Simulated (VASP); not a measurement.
# WS2 (P6_3/mmc) in VASP: single point with PBE

Aim: the single point of WS2 with PBE.

All numbers are computed with VASP 6.6.1; they aren't measurements. Logs are shortened: lines on timing, memory, paths and dates and some standing lists are left out, and cuts for length are marked.

## 1. The cell of the first run

It takes space group P6_3/mmc (No. 194, hexagonal). The conventional cell has a = 3.127 Å, b = 3.127 Å, c = 12.165 Å, α = 90.00°, β = 90.00°, γ = 120.00°. Within 3.2 Å of W (site symmetry -6m2) lie 6 S at 2.40 Å and 6 W at 3.13 Å. S (site symmetry 3m) has 3 W at 2.40 Å and 7 S at 3.13 to 3.16 Å within 3.2 Å.

## 2. Single point, PBE

Input file INCAR:

```
ALGO     = Normal         # electronic algorithm
EDIFF    = 1E-6           # SCF threshold, eV
ENCUT    = 500            # plane-wave cutoff, eV
GGA      = PE             # functional
GGA_COMPAT= F            
ISIF     = 2              # what is computed and relaxed
ISMEAR   = 0              # smearing method
LASPH    = T              # aspherical terms in the spheres
LCHARG   = T              # write CHGCAR
LELF     = T              # ELF
LREAL    = F              # projectors in reciprocal space
LVHAR    = T            
LWAVE    = F              # write WAVECAR
NBANDS   = 122            # bands
NELM     = 120            # most SCF steps
PREC     = Accurate       # precision mode
SIGMA    = 0.01           # smearing width, eV
```

Input file KPOINTS:

```
k-points
0
Gamma
  2 2 1
```

Input file POSCAR:

```
WS2
1.0
    6.2541663100     -0.0000000564      0.0000000000
   -3.1270831062      5.4162669307      0.0000000000
    0.0000000000      0.0000000000     12.1647637100
W S
8 16
Direct
    0.1666666667      0.3333333333      0.2500000000
    0.3333333333      0.1666666667      0.7500000000
    0.1666666667      0.8333333333      0.2500000000
    0.3333333333      0.6666666667      0.7500000000
    0.6666666667      0.3333333333      0.2500000000
    0.8333333333      0.1666666667      0.7500000000
    0.6666666667      0.8333333333      0.2500000000
    0.8333333333      0.6666666667      0.7500000000
    0.1666666667      0.3333333333      0.6202338813
    0.3333333333      0.1666666667      0.1202338813
    0.1666666667      0.3333333333      0.8797661187
    0.3333333333      0.1666666667      0.3797661187
    0.1666666667      0.8333333333      0.6202338813
    0.3333333333      0.6666666667      0.1202338813
    0.1666666667      0.8333333333      0.8797661187
    0.3333333333      0.6666666667      0.3797661187
    0.6666666667      0.3333333333      0.6202338813
    0.8333333333      0.1666666667      0.1202338813
    0.6666666667      0.3333333333      0.8797661187
    0.8333333333      0.1666666667      0.3797661187
    0.6666666667      0.8333333333      0.6202338813
    0.8333333333      0.6666666667      0.1202338813
    0.6666666667      0.8333333333      0.8797661187
    0.8333333333      0.6666666667      0.3797661187
```

Potentials or basis: VASP PAW PBE potentials, release 64 (W_sv, S).

Started as:

```sh
$ cat potpaw_PBE.64/W_sv/POTCAR potpaw_PBE.64/S/POTCAR > POTCAR
$ mpirun -np 1 vasp_std > vasp.out
```

OUTCAR:

```text
EDIFF = 1E-6
   ENCUT = 500
   GGA = PE
   ISIF = 2
   ISMEAR = 0
   LASPH = T
   LREAL = F
   NELM = 120
   PREC = Accurate

 ion  position               nearest neighbor table
   1  0.167  0.333  0.250-  10 2.40  12 2.40  14 2.40  16 2.40  18 2.40  20 2.40   7 3.13   7 3.13
                             3 3.13   3 3.13   5 3.13   5 3.13
   2  0.333  0.167  0.750-   9 2.40  11 2.40  13 2.40  15 2.40  17 2.40  19 2.40   8 3.13   8 3.13
                             4 3.13   4 3.13   6 3.13   6 3.13
   3  0.167  0.833  0.250-  14 2.40  16 2.40  10 2.40  12 2.40  22 2.40  24 2.40   5 3.13   5 3.13
                             1 3.13   1 3.13   7 3.13   7 3.13
   4  0.333  0.667  0.750-  13 2.40  15 2.40   9 2.40  11 2.40  21 2.40  23 2.40   6 3.13   6 3.13
                             2 3.13   2 3.13   8 3.13   8 3.13
   5  0.667  0.333  0.250-  18 2.40  20 2.40  22 2.40  24 2.40  10 2.40  12 2.40   3 3.13   3 3.13
                             7 3.13   7 3.13   1 3.13   1 3.13
   6  0.833  0.167  0.750-  17 2.40  19 2.40  21 2.40  23 2.40   9 2.40  11 2.40   4 3.13   4 3.13
                             8 3.13   8 3.13   2 3.13   2 3.13
   7  0.667  0.833  0.250-  22 2.40  24 2.40  18 2.40  20 2.40  14 2.40  16 2.40   1 3.13   1 3.13
                             5 3.13   5 3.13   3 3.13   3 3.13
   8  0.833  0.667  0.750-  21 2.40  23 2.40  17 2.40  19 2.40  13 2.40  15 2.40   2 3.13   2 3.13
                             6 3.13   6 3.13   4 3.13   4 3.13
   9  0.167  0.333  0.620-   2 2.40   4 2.40   6 2.40
  10  0.333  0.167  0.120-   1 2.40   3 2.40   5 2.40
  11  0.167  0.333  0.880-   2 2.40   4 2.40   6 2.40
  12  0.333  0.167  0.380-   1 2.40   3 2.40   5 2.40
  13  0.167  0.833  0.620-   4 2.40   2 2.40   8 2.40
  14  0.333  0.667  0.120-   3 2.40   1 2.40   7 2.40
[... 8 lines left out ...]
  23  0.667  0.833  0.880-   8 2.40   6 2.40   4 2.40
  24  0.833  0.667  0.380-   7 2.40   5 2.40   3 2.40

  LATTYP: Found a hexagonal cell.
 ALAT       =     6.2541663100
 C/A-ratio  =     1.9450655942

  Lattice vectors:

 A1 = (   6.2541663100,  -0.0000000564,   0.0000000000)
 A2 = (  -3.1270831062,   5.4162669307,   0.0000000000)
 A3 = (   0.0000000000,   0.0000000000,  12.1647637100)

Analysis of symmetry for initial positions (statically):
=====================================================================
 Subroutine PRICEL returns following result:

  LATTYP: Found a hexagonal cell.
 ALAT       =     3.1270831550
 C/A-ratio  =     3.8901311884

  Lattice vectors:

 A1 = (   3.1270831550,  -0.0000000282,   0.0000000000)
 A2 = (  -1.5635415531,   2.7081334654,   0.0000000000)
 A3 = (   0.0000000000,   0.0000000000,  12.1647637100)

   4 primitive cells build up your supercell.

 Routine SETGRP: Setting up the symmetry group for a
 hexagonal supercell.

 Subroutine GETGRP returns: Found 24 space group operations
 (whereof 12 operations were pure point group operations)
 out of a pool of 24 trial point group operations.

The static configuration has the point symmetry D_3d.
 The point group associated with its full space group is D_6h.

Analysis of symmetry for dynamics (positions and initial velocities):
=====================================================================
 Subroutine PRICEL returns following result:

  LATTYP: Found a hexagonal cell.
 ALAT       =     3.1270831550
 C/A-ratio  =     3.8901311884

  Lattice vectors:

 A1 = (   3.1270831550,  -0.0000000282,   0.0000000000)
 A2 = (  -1.5635415531,   2.7081334654,   0.0000000000)
 A3 = (   0.0000000000,   0.0000000000,  12.1647637100)

   4 primitive cells build up your supercell.

 Routine SETGRP: Setting up the symmetry group for a
 hexagonal supercell.

 Subroutine GETGRP returns: Found 24 space group operations
 (whereof 12 operations were pure point group operations)
 out of a pool of 24 trial point group operations.

The dynamic configuration has the point symmetry D_3d.
 The point group associated with its full space group is D_6h.

 Subroutine INISYM returns: Found 24 space group operations
 (whereof 12 operations are pure point group operations),
 and found     4 'primitive' translations

----------------------------------------------------------------------------------------

                                     Primitive cell

  volume of cell :     103.0180

  direct lattice vectors                    reciprocal lattice vectors
     3.127083155 -0.000000028  0.000000000     0.319786829  0.184629008  0.000000000
    -1.563541553  2.708133465  0.000000000     0.000000003  0.369258021  0.000000000
     0.000000000  0.000000000 12.164763710     0.000000000  0.000000000  0.082204638

  length of vectors
     3.127083155  3.127083154 12.164763710     0.369258021  0.369258021  0.082204638

  position of ions in fractional coordinates (direct lattice)
     0.333333333  0.666666667  0.250000000
     0.666666667  0.333333333  0.750000000
     0.333333333  0.666666667  0.620233881
     0.666666667  0.333333333  0.120233881
     0.333333333  0.666666667  0.879766119
     0.666666667  0.333333333  0.379766119

  ion indices of the primitive-cell ions
   primitive index   ion index
                 1           1
                 2           2
                 3           9
                 4          10
                 5          11
                 6          12

----------------------------------------------------------------------------------------

 KPOINTS: k-points

Automatic generation of k-mesh.
 Grid dimensions read from file:
 generate k-points for:    2    2    1

 Generating k-lattice:

  Cartesian coordinates                     Fractional coordinates (reciprocal lattice)
     0.079946707  0.046157252  0.000000000     0.500000000  0.000000000  0.000000000
     0.000000001  0.092314505  0.000000000    -0.000000000  0.500000000  0.000000000
     0.000000000  0.000000000  0.082204638     0.000000000  0.000000000  1.000000000

  Length of vectors
     0.092314505  0.092314505  0.082204638

  Shift w.r.t. Gamma in fractional coordinates (k-lattice)
     0.000000000  0.000000000  0.000000000

 Subroutine IBZKPT returns following result:
 ===========================================

 Found      2 irreducible k-points:

 Following reciprocal coordinates:
            Coordinates               Weight
  0.000000  0.000000  0.000000      1.000000
  0.500000  0.000000  0.000000      3.000000
   k-points           NKPTS =      2   k-points in BZ     NKDIM =      2   number of bands    NBANDS=    122
   number of dos      NEDOS =    301   number of ions     NIONS =     24
   total plane-waves  NPLWV = 207360
   dimension x,y,z NGX =    48 NGY =   48 NGZ =   90
   dimension x,y,z NGXF=    96 NGYF=   96 NGZF=  180
   ions per type =               8  16
   NGX,Y,Z   is equivalent  to a cutoff of  12.76, 12.76, 12.30 a.u.
   NGXF,Y,Z  is equivalent  to a cutoff of  25.52, 25.52, 24.60 a.u.
 SYSTEM =  unknown system
   PREC   = accura    normal or accurate (medium, high low for compatibility)
   ISTART =      0    job   : 0-new  1-cont  2-samecut
   ICHARG =      2    charge: 1-file 2-atom 10-const
   ISPIN  =      1    spin polarized calculation?
   LNONCOLLINEAR =      F non collinear calculations
   LSORBIT =      F    spin-orbit coupling
   LASPH  =      T    aspherical Exc in radial PAW
   ENCUT  =  500.0 eV  36.75 Ry    6.06 a.u.  11.40 11.40 22.18*2*pi/ulx,y,z
   NELM   =    120;   NELMIN=  2; NELMDL= -5     # of ELM steps
   EDIFF  = 0.1E-05   stopping-criterion for ELM
   LREAL  =      F    real-space projection
   EDIFFG = 0.1E-04   stopping-criterion for IOM
   NSW    =      0    number of steps for IOM
   IBRION =     -1    ionic relax: 0-MD 1-quasi-New 2-CG
   NFREE  =      0    steps in history (QN), initial steepest desc. (CG)
   ISIF   =      2    stress and relaxation
   ISYM   =      2    0-nonsym 1-usesym 2-fastsym
   POTIM  = 0.5000    time-step for ionic-motion
   TEBEG  =    0.0;   TEEND  =   0.0 temperature during run
   PSTRESS=    0.0 pullay stress
   NELECT =     208.0000    total number of electrons
   NUPDOWN=      -1.0000    fix difference up-down
   EMIN   =  10.00;   EMAX   =-10.00  energy-range for DOS
   EFERMI =   0.00;   METHOD = LEGACY
   ISMEAR =     0;   SIGMA  =   0.01  broadening in eV -4-tet -1-fermi 0-gaus
   EFERMI_NEDOS =   21; number of points for ismear=-14 and -15
   IALGO  =     38    algorithm
   IMIX   =      4    mixing-type and parameters
     AMIX     =   0.40;   BMIX     =  1.00
     AMIX_MAG =   1.60;   BMIX_MAG =  1.00
  volume/ion in A,a.u.               =      17.17       115.87
  Fermi-wavevector in a.u.,A,eV,Ry     =   1.303482  2.463223 23.117171  1.699064
  Thomas-Fermi vector in A             =   2.434481
   LORBIT       =      0    0 simple, 1 ext, 2 COOP (PROOUT), +10 PAW based schemes
   GGA     = PE    functional components
   LHFCALC =     F    Hartree Fock is set to
   AEXX    =    0.0000 exact exchange contribution
   IVDW    =     0    specifies the selected vdW correction
   LEPSILON=     F    determine dielectric tensor
   LRPA    =     F    only Hartree local field effects (RPA)
 non-spin polarized calculation
 Gauss-broadening in eV      SIGMA  =   0.01
  energy-cutoff  :      500.00
  volume of cell :      412.07
 maximum number of plane-waves:     10497
 NGX is ok and might be reduce to    48

 number of electron     208.0000005 magnetization

 Free energy of the ion-electron system (eV)
  ---------------------------------------------------
  ext. energy  EPLUGINS =         0.00000000
  ---------------------------------------------------
  free energy    TOTEN  =      -188.78326277 eV

  energy without entropy =     -188.78326277  energy(sigma->0) =     -188.78326277

 E-fermi :   8.1190     XC(G=0): -11.1522

 val. band max:        7.8745478709   @ k =   0.0000   0.0000   0.0000
 cond. band min:       9.2031535441   @ k =   0.5000   0.0000   0.0000
 fundamental gap:      1.3286056732
 Fermi energy:         8.1190148570

 k-point     1 :       0.0000    0.0000    0.0000
  band No.  band energies     occupation
      1     -66.6663      2.00000
      2     -66.6663      2.00000
      3     -66.6447      2.00000
      4     -66.6447      2.00000
      5     -66.6447      2.00000
      6     -66.6447      2.00000
[... 108 lines left out ...]
    115      10.4022      0.00000
    116      10.4023      0.00000

 k-point     2 :       0.5000    0.0000    0.0000
  band No.  band energies     occupation
      1     -66.6555      2.00000
      2     -66.6555      2.00000
      3     -66.6555      2.00000
      4     -66.6555      2.00000
      5     -66.6447      2.00000
      6     -66.6447      2.00000
[... 108 lines left out ...]
    115      10.1523      0.00000
    116      10.1523      0.00000
 [bands above 116 left out]

------------------------ aborting loop because EDIFF is reached ----------------------------------------

  FORCE on cell =-STRESS in cart. coord.  units (eV):
  Direction    XX          YY          ZZ          XY          YZ          ZX
  --------------------------------------------------------------------------------------
  -------------------------------------------------------------------------------------
  Total       18.1870721     18.1870721     13.8234469     -0.0000000      0.0000000     -0.0000000
  in kB       70.7131543     70.7131543     53.7469435     -0.0000000      0.0000000     -0.0000000
  external PRESSURE =      65.0577507 kB  Pullay stress =       0.0000000 kB

 VOLUME and BASIS-vectors are now :
 -----------------------------------------------------------------------------
  energy-cutoff  :      500.00
  volume of cell :      412.07
      direct lattice vectors                 reciprocal lattice vectors
     6.254166310 -0.000000056  0.000000000     0.159893414  0.092314504  0.000000000
    -3.127083106  5.416266931  0.000000000     0.000000002  0.184629011  0.000000000
     0.000000000  0.000000000 12.164763710     0.000000000  0.000000000  0.082204638

 POSITION                                       TOTAL-FORCE (eV/Angst)
 -----------------------------------------------------------------------------------
      0.00000      1.80542      3.04119        -0.000000     -0.000000     -0.000000
      1.56354      0.90271      9.12357         0.000000      0.000000     -0.000000
     -1.56354      4.51356      3.04119        -0.000000     -0.000000     -0.000000
      0.00000      3.61084      9.12357         0.000000      0.000000     -0.000000
      3.12708      1.80542      3.04119        -0.000000     -0.000000     -0.000000
      4.69062      0.90271      9.12357         0.000000      0.000000     -0.000000
[... 16 lines left out ...]
      1.56354      4.51356     10.70215         0.000000      0.000000      0.003161
      3.12708      3.61084      4.61977        -0.000000      0.000000      0.003161
 -----------------------------------------------------------------------------------
    total drift:                               -0.000001      0.000000      0.000000

  FREE ENERGIE OF THE ION-ELECTRON SYSTEM (eV)
  ---------------------------------------------------
  free  energy   TOTEN  =      -188.7832627741 eV

  energy  without entropy=     -188.7832627741  energy(sigma->0) =     -188.78326277
```

Wall time 3.8 min (1 thread of Intel Xeon 8481C, shared host); peak memory 0.48 GiB.

Results:

```
Free energy            : -188.7833 eV
Pressure               : 6.5 GPa
Largest force          : 0.003 eV/Å
Band gap on the k mesh : 1.33 eV
```

Forces in eV/Å, atoms in the order of the input:
```
W    0.000  0.000  0.000
W    0.000  0.000  0.000
W    0.000  0.000  0.000
W    0.000  0.000  0.000
W    0.000  0.000  0.000
W    0.000  0.000  0.000
W    0.000  0.000  0.000
W    0.000  0.000  0.000
S    0.000  0.000 -0.003
S    0.000  0.000 -0.003
S    0.000  0.000  0.003
S    0.000  0.000  0.003
S    0.000  0.000 -0.003
S    0.000  0.000 -0.003
S    0.000  0.000  0.003
S    0.000  0.000  0.003
S    0.000  0.000 -0.003
S    0.000  0.000 -0.003
S    0.000  0.000  0.003
S    0.000  0.000  0.003
S    0.000  0.000 -0.003
S    0.000  0.000 -0.003
S    0.000  0.000  0.003
S    0.000  0.000  0.003
```

Levels at points of the mesh, in eV from the valence-band top:
```csv
k point,band 100,band 101,band 102,band 103,band 104,band 105,band 106,band 107,band 108,band 109
"(0.00, 0.00, 0.00)",-1.54,-1.54,-1.47,-1.35,0.00,2.39,2.39,2.39,2.39,2.40
"(0.50, 0.00, 0.00)",-1.52,-1.29,-1.29,-1.16,-1.16,1.33,1.33,1.47,1.47,1.88
```

Caveat: the k points lie up to 0.58 Å⁻¹ apart; spin-orbit coupling is left out, which moves the levels of the heavy elements; this functional lacks dispersion, which binds layers or chains, so the pressure and a relaxed spacing across them are unreliable.
